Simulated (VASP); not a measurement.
A run of VASP 6.6.1 is set up as follows.

Contents of INCAR:

```
PREC = Accurate
ENCUT = 500
EDIFF = 1E-7
ISMEAR = 0
SIGMA = 0.01
LREAL = False
LASPH = True
NELM = 120
ALGO = Normal
ISIF = 3
LWAVE = False
LCHARG = False
GGA = PS
IBRION = 2
NSW = 70
EDIFFG = -0.004
PSTRESS = 30.0
GGA_COMPAT = False
NELMIN = 4
```

File KPOINTS:

```
regular mesh
0
Gamma
  10 10 10
```

Contents of POSCAR:

```
InAs
1.0
    0.0000000000      2.9385323406      2.9385323406
    2.9385323406      0.0000000000      2.9385323406
    2.9385323406      2.9385323406      0.0000000000
In As
1 1
Direct
    0.0000000000      0.0000000000      0.0000000000
    0.2500000000      0.2500000000      0.2500000000
```

Potentials or basis: VASP PAW PBE potentials, release 64 (In_d, As).

The run is started by

```bash
$ cat potpaw_PBE.64/In_d/POTCAR potpaw_PBE.64/As/POTCAR > POTCAR
$ mpirun -np 1 vasp_std > vasp.out
```

(1) Predict the space group after relaxing (to 0.1 Å).

(2) What does it give for the relaxed volume?

## Answers

(1) F-43m (No. 216).

(2) 26.92 Å³/atom.

Caveat: the cell is relaxed towards a set pressure, so the run minimises the enthalpy, not the energy; the PAW data sets were made with another functional, which shifts forces and pressure a little.

The PBEsol cell relaxation behind this (2 atoms in its input) took 2.5 min on one MPI rank of Intel Xeon 8481C. The host was shared with other jobs, which can slow a run.
